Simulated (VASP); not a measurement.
# SnSe (P1) in VASP: notebook, part 2 of 2

VASP 6.6.1.

## Step 3: Single point, PBE

The input, INCAR:

```
SYSTEM = SnSe
PREC = Accurate ; ENCUT = 520
EDIFF = 1E-6 ; ISMEAR = -1
SIGMA = 0.039 ; LREAL = Auto
LASPH = .TRUE. ; NELM = 60
ALGO = Normal ; ISIF = 2
LWAVE = .FALSE. ; LCHARG = .TRUE.
GGA = PE ; LELF = .TRUE.
LVHAR = .TRUE. ; NBANDS = 182
LUSENCCL = .FALSE.
```

The input, KPOINTS:

```
Automatic mesh
0
G
  2 2 2
  0 0 0
```

The input, POSCAR:

```
SnSe
1.0
   11.5794962700      0.0000000000      0.0000000000
    0.0000000000      8.2542921240      0.0000000000
    0.0000000000      0.0000000000      9.1333863111
Sn Se
16 16
Direct
    0.1194184935      0.1228492989      0.0544491367
    0.3794884421      0.3755735747      0.3075965370
    0.6202049582      0.1272638506      0.1909542573
    0.8794859260      0.3767484786      0.4457612830
    0.1164022138      0.1255397779      0.5564050208
    0.3807793446      0.3761183822      0.8054245982
    0.6193323814      0.1243066013      0.6951900187
    0.8795426643      0.3722081741      0.9401871012
    0.1220779356      0.6244500343      0.0538055638
    0.3803414153      0.8721944767      0.3068429282
    0.6178640101      0.6264595343      0.1960063813
    0.8806105864      0.8742450463      0.4436230837
    0.1209832420      0.6254516950      0.5568725363
    0.3804165481      0.8769292256      0.8073483097
    0.6188371094      0.6234434065      0.6977830328
    0.8799785209      0.8718545324      0.9449978032
    0.3529561135      0.1263398465      0.0057634702
    0.1470143399      0.3760708918      0.2527257603
    0.8564993475      0.1243733544      0.2421292525
    0.6489725308      0.3743223469      0.4941975349
    0.3545887407      0.1264967346      0.5054738563
    0.1467442072      0.3746859153      0.7571162288
    0.8518500952      0.1246552684      0.7439451008
    0.6474665068      0.3811848373      0.9927798618
    0.3529707083      0.6262774472      0.0008987904
    0.1454204881      0.8728441993      0.2514670815
    0.8578956950      0.6272146566      0.2421522450
    0.6447339181      0.8748659354      0.4955413957
    0.3555189193      0.6242268777      0.5028843458
    0.1455016661      0.8763852662      0.7595353753
    0.8547945238      0.6251450666      0.7425948897
    0.6466113746      0.8747966381      0.9975755639
```

Potentials or basis: VASP PAW PBE potentials, release 64 (Sn_d, Se).

On the command line:

```bash
$ cat potpaw_PBE.64/Sn_d/POTCAR potpaw_PBE.64/Se/POTCAR > POTCAR
$ mpirun -np 1 vasp_std > vasp.out
```

Run time: 1.9 min. Hardware: 1 × NVIDIA H100 80GB with 1 thread of Intel Xeon 8481C, shared host; peak memory 1.9 GiB.

Results (log left out):

```yaml
Free_energy: -131.3335 eV
Pressure: 2.1 GPa
Largest_force: 0.480 eV/Å
Band_gap_on_the_k_mesh: 0.96 eV
```

Forces on the atoms (eV/Å):
```
Sn  -0.216  0.089 -0.166
Sn   0.230 -0.130 -0.320
Sn  -0.081  0.078  0.264
Sn   0.308 -0.030 -0.009
Sn   0.034 -0.015 -0.110
Sn   0.163 -0.115 -0.200
Sn  -0.231  0.012  0.077
Sn   0.299  0.101  0.290
Sn  -0.393 -0.043 -0.235
Sn   0.146  0.198 -0.219
Sn   0.075 -0.040  0.211
Sn   0.072  0.031  0.118
Sn  -0.179  0.013 -0.112
Sn   0.141  0.086 -0.276
Sn  -0.052  0.023  0.017
Sn   0.215  0.056  0.156
Se   0.245  0.008  0.169
Se  -0.149 -0.074  0.247
Se   0.004  0.085 -0.071
Se  -0.339  0.051 -0.110
Se  -0.048 -0.107  0.173
Se  -0.163  0.012  0.070
Se   0.231 -0.118 -0.182
Se  -0.254 -0.118 -0.128
Se   0.322 -0.023  0.355
Se  -0.018  0.061  0.354
Se  -0.143 -0.081 -0.083
Se  -0.047 -0.036 -0.170
Se   0.049  0.042  0.423
Se  -0.106 -0.002 -0.001
Se   0.064  0.000 -0.183
Se  -0.179 -0.011 -0.345
```

Stress tensor (GPa, compression positive):
```
 2.25  0.01 -0.02
 0.01  2.45  0.05
-0.02  0.05  1.56
```

Levels at points of the mesh, in eV from the valence-band top:
| k point | band 158 | band 159 | band 160 | band 161 | band 162 | band 163 |
| --- | --- | --- | --- | --- | --- | --- |
| (0.00, 0.00, 0.00) | -0.20 | -0.03 | 0.00 | 0.96 | 1.27 | 1.29 |
| (0.50, 0.00, 0.00) | -0.31 | -0.05 | -0.01 | 1.44 | 1.46 | 1.59 |
| (0.00, 0.50, 0.00) | -0.52 | -0.18 | -0.17 | 1.20 | 1.21 | 1.35 |
| (0.50, 0.50, 0.00) | -0.31 | -0.30 | -0.27 | 1.75 | 1.75 | 1.76 |
| (0.00, 0.00, 0.50) | -0.31 | -0.09 | -0.05 | 1.29 | 1.31 | 1.45 |
| (0.50, 0.00, 0.50) | -0.49 | -0.46 | -0.42 | 2.00 | 2.04 | 2.05 |
| (0.00, 0.50, 0.50) | -0.43 | -0.42 | -0.40 | 1.15 | 1.16 | 1.18 |
| (0.50, 0.50, 0.50) | -0.39 | -0.39 | -0.37 | 1.96 | 1.98 | 1.99 |

Caveat: the atoms stand as in a frame of molecular dynamics; spin-orbit coupling is left out, which moves the levels of the heavy elements.

## Step 4: Single point, PBE

The input, INCAR:

```
SYSTEM = SnSe
ALGO = Normal
EDIFF = 1E-6
ENCUT = 520
GGA = PE
ISIF = 2
ISMEAR = -1
LASPH = .TRUE.
LCHARG = .TRUE.
LELF = .TRUE.
LREAL = Auto
LUSENCCL = .FALSE.
LVHAR = .TRUE.
LWAVE = .FALSE.
NBANDS = 182
NELM = 100
PREC = Accurate
SIGMA = 0.039
```

The input, KPOINTS:

```
k-points
0
G
  2 2 2
  0 0 0
```

The input, POSCAR:

```
SnSe
1.0
   11.5794962700      0.0000000000      0.0000000000
    0.0000000000      8.2542921240      0.0000000000
    0.0000000000      0.0000000000      9.1333863111
Sn Se
16 16
Direct
    0.1194449195      0.1222200505      0.0537441408
    0.3790051741      0.3757947930      0.3080321914
    0.6203993535      0.1287037076      0.1897449578
    0.8789371975      0.3772948611      0.4468650357
    0.1153394732      0.1258447102      0.5562223941
    0.3809717536      0.3765507633      0.8046910258
    0.6196973368      0.1241712778      0.6957120594
    0.8790534374      0.3709437410      0.9385860521
    0.1233865418      0.6243648665      0.0530556777
    0.3803483241      0.8706736922      0.3069987302
    0.6173191677      0.6268747122      0.1966914503
    0.8804817379      0.8740421216      0.4435318799
    0.1222206879      0.6258614212      0.5572604538
    0.3799635923      0.8780132677      0.8080493640
    0.6189924702      0.6227292326      0.6998984585
    0.8797929342      0.8708886107      0.9456242959
    0.3533124330      0.1263196146      0.0060086148
    0.1475606503      0.3768374021      0.2514825194
    0.8578811866      0.1238595611      0.2409384565
    0.6502293212      0.3734793915      0.4941652358
    0.3547852086      0.1271275579      0.5054941117
    0.1466512843      0.3746383038      0.7579971726
    0.8515295286      0.1247825961      0.7438339701
    0.6478501158      0.3836304740      0.9924309223
    0.3526394331      0.6272700217     -0.0009617462
    0.1450766044      0.8722701949      0.2497607046
    0.8598612382      0.6277288133      0.2415386720
    0.6440525413      0.8744949769      0.4960286191
    0.3565608472      0.6235444448      0.5020120516
    0.1448548331      0.8772960650      0.7602658821
    0.8554236531      0.6252467107      0.7418534341
    0.6467380640      0.8743803698      0.9988688411
```

Potentials or basis: VASP PAW PBE potentials, release 64 (Sn_d, Se).

On the command line:

```bash
$ cat potpaw_PBE.64/Sn_d/POTCAR potpaw_PBE.64/Se/POTCAR > POTCAR
$ mpirun -np 1 vasp_std > vasp.out
```

OUTCAR:

```text
SYSTEM = SnSe
   EDIFF = 1E-6
   ENCUT = 520
   GGA = PE
   ISIF = 2
   ISMEAR = -1
   LASPH = .TRUE.
   LREAL = Auto
   NELM = 100
   PREC = Accurate

 ion  position               nearest neighbor table
   1  0.119  0.122  0.054-  17 2.74  26 2.75  18 2.79  16 3.60   8 3.62
   2  0.379  0.376  0.308-  29 2.72  18 2.73  21 2.75  11 3.60   3 3.62
   3  0.620  0.129  0.190-  32 2.75  24 2.79  19 2.79   2 3.62  10 3.66
   4  0.879  0.377  0.447-  20 2.68  27 2.80  19 2.82   5 3.58  13 3.63
   5  0.115  0.126  0.556-  22 2.78  30 2.79  21 2.81  12 3.57   4 3.58
   6  0.381  0.377  0.805-  25 2.75  22 2.75  17 2.78  15 3.56   7 3.60
[... 8 lines left out ...]
  15  0.619  0.623  0.700-  31 2.76  28 2.81  20 2.81   6 3.56  14 3.62
  16  0.880  0.871  0.946-  32 2.74  31 2.77  23 2.81   1 3.60   9 3.61
  17  0.353  0.126  0.006-   1 2.74  14 2.75   6 2.78
  18  0.148  0.377  0.251-   2 2.73   9 2.75   1 2.79
  19  0.858  0.124  0.241-  12 2.78   3 2.79   4 2.82
  20  0.650  0.373  0.494-   4 2.68   7 2.78  15 2.81
  21  0.355  0.127  0.505-   2 2.75  10 2.80   5 2.81
  22  0.147  0.375  0.758-   6 2.75  13 2.78   5 2.78
[... 8 lines left out ...]
  31  0.855  0.625  0.742-  15 2.76  16 2.77   8 2.78
  32  0.647  0.874  0.999-  16 2.74   3 2.75  11 2.75

  LATTYP: Found a simple orthorhombic cell.
 ALAT       =     8.2542921240
 B/A-ratio  =     1.1065014630
 C/A-ratio  =     1.4028454646

  Lattice vectors:

 A1 = (   0.0000000000,   8.2542921240,   0.0000000000)
 A2 = (   0.0000000000,   0.0000000000,   9.1333863111)
 A3 = (  11.5794962700,   0.0000000000,   0.0000000000)

Analysis of symmetry for initial positions (statically):
=====================================================================
 Subroutine PRICEL returns:
 Original cell was already a primitive cell.

 Routine SETGRP: Setting up the symmetry group for a
 simple orthorhombic supercell.
[... 182 lines left out ...]
     AMIX_MAG =   1.60;   BMIX_MAG =  1.00
  volume/ion in A,a.u.               =      27.28       184.10
  Fermi-wavevector in a.u.,A,eV,Ry     =   1.171632  2.214063 18.676995  1.372720
  Thomas-Fermi vector in A             =   2.308072
   LORBIT       =      0    0 simple, 1 ext, 2 COOP (PROOUT), +10 PAW based schemes
   GGA     = PE    functional components
   LHFCALC =     F    Hartree Fock is set to
   AEXX    =    0.0000 exact exchange contribution
   IVDW    =     0    specifies the selected vdW correction
   LEPSILON=     F    determine dielectric tensor
   LRPA    =     F    only Hartree local field effects (RPA)
 non-spin polarized calculation
  energy-cutoff  :      520.00
  volume of cell :      872.97
 maximum number of plane-waves:     23560
 NGX is ok and might be reduce to    90

 number of electron     320.0000023 magnetization

 Free energy of the ion-electron system (eV)
  ---------------------------------------------------
  ext. energy  EPLUGINS =         0.00000000
  ---------------------------------------------------
  free energy    TOTEN  =      -131.26302492 eV

  energy without entropy =     -131.26302272  energy(sigma->0) =     -131.26302382

 E-fermi :   5.5582     XC(G=0):  -9.5835

 val. band max:        5.0629448319   @ k =   0.0000   0.0000   0.0000
 cond. band min:       6.0155682921   @ k =   0.0000   0.0000   0.0000
 fundamental gap:      0.9526234602
 Fermi energy:         5.5582495163

 k-point     1 :       0.0000    0.0000    0.0000
  band No.  band energies     occupation
      1     -16.1414      2.00000
      2     -16.1341      2.00000
      3     -16.1330      2.00000
      4     -16.1301      2.00000
      5     -16.1267      2.00000
      6     -16.1228      2.00000
[... 1389 lines left out ...]
    171       7.4421      0.00000
    172       7.4753      0.00000
 [bands above 172 left out]

------------------------ aborting loop because EDIFF is reached ----------------------------------------

  FORCE on cell =-STRESS in cart. coord.  units (eV):
  Direction    XX          YY          ZZ          XY          YZ          ZX
  --------------------------------------------------------------------------------------
  -------------------------------------------------------------------------------------
  Total       12.3642137     13.6908877      8.6468262      0.0698858      0.2528203     -0.1402288
  in kB       22.6921557     25.1270128     15.8696000      0.1282621      0.4640034     -0.2573632
  external PRESSURE =      21.2295895 kB  Pullay stress =       0.0000000 kB

 VOLUME and BASIS-vectors are now :
 -----------------------------------------------------------------------------
  energy-cutoff  :      520.00
  volume of cell :      872.97
      direct lattice vectors                 reciprocal lattice vectors
    11.579496270  0.000000000  0.000000000     0.086359542  0.000000000  0.000000000
     0.000000000  8.254292124  0.000000000     0.000000000  0.121149092  0.000000000
     0.000000000  0.000000000  9.133386311     0.000000000  0.000000000  0.109488416

 POSITION                                       TOTAL-FORCE (eV/Angst)
 -----------------------------------------------------------------------------------
      1.38311      1.00884      0.49087        -0.213560      0.125711     -0.177413
      4.38869      3.10192      2.81338         0.264665     -0.184370     -0.372413
      7.18391      1.06236      1.73301        -0.041397      0.067094      0.311714
     10.17765      3.11430      4.08139         0.411194     -0.048239     -0.094706
      1.33557      1.03876      5.08019         0.092143     -0.010721     -0.098590
      4.41146      3.10816      7.34955         0.140078     -0.157210     -0.197662
[... 24 lines left out ...]
      9.90538      5.16097      6.77563         0.028961      0.002208     -0.183425
      7.48890      7.21739      9.12305        -0.186895     -0.004052     -0.404799
 -----------------------------------------------------------------------------------
    total drift:                                0.028219      0.000167      0.001255

  FREE ENERGIE OF THE ION-ELECTRON SYSTEM (eV)
  ---------------------------------------------------
  free  energy   TOTEN  =      -131.2630249209 eV

  energy  without entropy=     -131.2630227217  energy(sigma->0) =     -131.26302382
```

OSZICAR:

```text
N       E                     dE             d eps       ncg     rms          rms(c)
DAV:   1     0.465298832451E+04    0.46530E+04   -0.13364E+05  2928   0.226E+03
DAV:   2     0.907407348924E+03   -0.37456E+04   -0.36863E+04  2912   0.691E+02
DAV:   3    -0.108070412674E+02   -0.91821E+03   -0.87886E+03  3248   0.258E+02
DAV:   4    -0.128096122215E+03   -0.11729E+03   -0.11312E+03  3424   0.825E+01
DAV:   5    -0.133830762076E+03   -0.57346E+01   -0.56478E+01  3288   0.175E+01    0.133E+01
DAV:   6    -0.131328040522E+03    0.25027E+01   -0.70799E+00  3744   0.709E+00    0.818E+00
DAV:   7    -0.131314920879E+03    0.13120E-01   -0.37730E+00  3896   0.390E+00    0.266E+00
DAV:   8    -0.131273557527E+03    0.41363E-01   -0.88458E-01  3664   0.314E+00    0.782E-01
DAV:   9    -0.131262892815E+03    0.10665E-01   -0.16051E-01  3680   0.145E+00    0.308E-01
DAV:  10    -0.131262767951E+03    0.12486E-03   -0.11237E-02  4136   0.463E-01    0.155E-01
DAV:  11    -0.131263124794E+03   -0.35684E-03   -0.42856E-03  3792   0.167E-01    0.644E-02
DAV:  12    -0.131263016740E+03    0.10805E-03   -0.96942E-04  3584   0.110E-01    0.251E-02
DAV:  13    -0.131263027317E+03   -0.10576E-04   -0.12078E-04  3896   0.429E-02    0.776E-03
DAV:  14    -0.131263025655E+03    0.16624E-05   -0.10304E-05  3408   0.124E-02    0.529E-03
DAV:  15    -0.131263024503E+03    0.11516E-05   -0.38206E-06  2560   0.537E-03    0.184E-03
DAV:  16    -0.131263024921E+03   -0.41797E-06   -0.33128E-07  1800   0.372E-03
   1 F= -.13126302E+03 E0= -.13126302E+03  d E =-.219915E-05
```

stdout:

```text
Offloading initialized ...    1 GPUs detected
 POSCAR found type information on POSCAR SnSe
 POSCAR found :  2 types and      32 ions
 scaLAPACK will be used selectively (only on CPU)
 LDA part: xc-table for (Slater+PW92), standard interpolation
 POSCAR, INCAR and KPOINTS ok, starting setup
 FFT: planning ... GRIDC
 FFT: planning ... GRID_SOFT
 FFT: planning ... GRID
 WAVECAR not read
 entering main loop
```

Run time: 1.9 min. Hardware: 1 × NVIDIA H100 80GB with 1 thread of Intel Xeon 8481C, shared host; peak memory 1.9 GiB.

Results:

| Item | Value |
| --- | --- |
| Free energy | -131.2630 eV |
| Pressure | 2.1 GPa |
| Largest force | 0.596 eV/Å |
| Band gap on the k mesh | 0.95 eV |

Forces in eV/Å, atoms in the order of the input:
```
Sn  -0.214  0.126 -0.177
Sn   0.265 -0.184 -0.372
Sn  -0.041  0.067  0.312
Sn   0.411 -0.048 -0.095
Sn   0.092 -0.011 -0.099
Sn   0.140 -0.157 -0.198
Sn  -0.259 -0.011  0.049
Sn   0.381  0.167  0.361
Sn  -0.521 -0.062 -0.275
Sn   0.146  0.303 -0.238
Sn   0.166 -0.039  0.251
Sn   0.044  0.034  0.096
Sn  -0.210  0.010 -0.105
Sn   0.149  0.119 -0.343
Sn  -0.021  0.037 -0.052
Sn   0.230  0.067  0.160
Se   0.250  0.052  0.162
Se  -0.166 -0.115  0.275
Se  -0.055  0.116 -0.019
Se  -0.450  0.088 -0.083
Se  -0.092 -0.148  0.157
Se  -0.156  0.010  0.030
Se   0.258 -0.188 -0.201
Se  -0.305 -0.153 -0.135
Se   0.422 -0.064  0.416
Se   0.027  0.082  0.429
Se  -0.256 -0.108 -0.046
Se  -0.017 -0.042 -0.161
Se   0.028  0.060  0.524
Se  -0.088 -0.006 -0.035
Se   0.029  0.002 -0.183
Se  -0.187 -0.004 -0.405
```

Caveat: the atoms stand as in a frame of molecular dynamics; spin-orbit coupling is left out, which moves the levels of the heavy elements. A k mesh can miss the band edges.

## Step 5: Overview

```tsv
cell	gap on the mesh (eV)	pressure (GPa)	largest force (eV/Å)
as given, atomic positions A	0.97	2.1	0.34
as given, atomic positions B	0.96	2.1	0.48
as given, atomic positions C	0.95	2.1	0.60
```

Alike in all rows: task single point; level PBE; potentials or basis VASP PAW PBE potentials, release 64 (Sn_d, Se); no spin polarisation; k mesh 2 × 2 × 2; cutoff (eV) 520; smearing fermi-dirac 0.039 eV.

Caveats: the atoms stand as in a frame of molecular dynamics; spin-orbit coupling is left out, which moves the levels of the heavy elements.

Total energies depend on the potentials used, so only differences within one code and one set of settings carry meaning.
